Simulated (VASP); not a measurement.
Input of a VASP 6.6.1 run:

File INCAR:

```
SYSTEM = YbN
ALGO     = Normal         ! electronic algorithm
EDIFF    = 1E-6           ! SCF threshold, eV
ENCUT    = 600            ! plane-wave cutoff, eV
GGA      = PE             ! functional
GGA_COMPAT= .FALSE.      
ISIF     = 2              ! what is computed and relaxed
ISMEAR   = 0              ! smearing method
ISPIN    = 2              ! spin polarisation
LASPH    = .TRUE.         ! aspherical terms in the spheres
LCHARG   = .TRUE.         ! write CHGCAR
LDAU     = .TRUE.         ! DFT+U
LDAUJ    = 0 0          
LDAUL    = 3 -1           ! shell
LDAUPRINT= 1            
LDAUTYPE = 2            
LDAUU    = 1 0            ! U, eV
LELF     = .TRUE.         ! ELF
LMAXMIX  = 6              ! l up to which the mixer works
LORBIT   = 11             ! projections on sites
LREAL    = .FALSE.        ! projectors in reciprocal space
LVHAR    = .TRUE.       
LWAVE    = .FALSE.        ! write WAVECAR
MAGMOM   = 1 0            ! initial moments
NBANDS   = 26             ! bands
NELM     = 200            ! most SCF steps
PREC     = Accurate       ! precision mode
SIGMA    = 0.05           ! smearing width, eV
```

File KPOINTS:

```
k-points
0
G
  6 6 6
  0 0 0
```

Contents of POSCAR:

```
YbN
1.0
    0.0000000000      2.6528496000      2.6528496000
    2.6528496000      0.0000000000      2.6528496000
    2.6528496000      2.6528496000      0.0000000000
Yb N
1 1
Direct
    0.0000000000      0.0000000000      0.0000000000
    0.2500000000      0.2500000000      0.2500000000
```

Potentials or basis: VASP PAW PBE potentials, release 64 (Yb, N).

Command:

```console
$ cat potpaw_PBE.64/Yb/POTCAR potpaw_PBE.64/N/POTCAR > POTCAR
$ mpirun -np 1 vasp_std > vasp.out
```

(1) Estimate the band gap on the k mesh.

(2) Estimate the site moments.

(3) Predict the net moment.

(4) Predict the pressure.

## Answers

(1) zero (filled and empty bands overlap).

(2) Yb +0.66; N +0.25 μB.

(3) 1.00 μB per cell.

(4) -5.4 GPa.

Caveat: the cell stands under tension; spin-orbit coupling is left out, which moves the levels of the heavy elements.

Run time: the PBE+U single point behind this (2 atoms in its input) took 2.9 min on one MPI rank of Intel Xeon (Emerald Rapids). The host was shared with other jobs, which can slow a run.
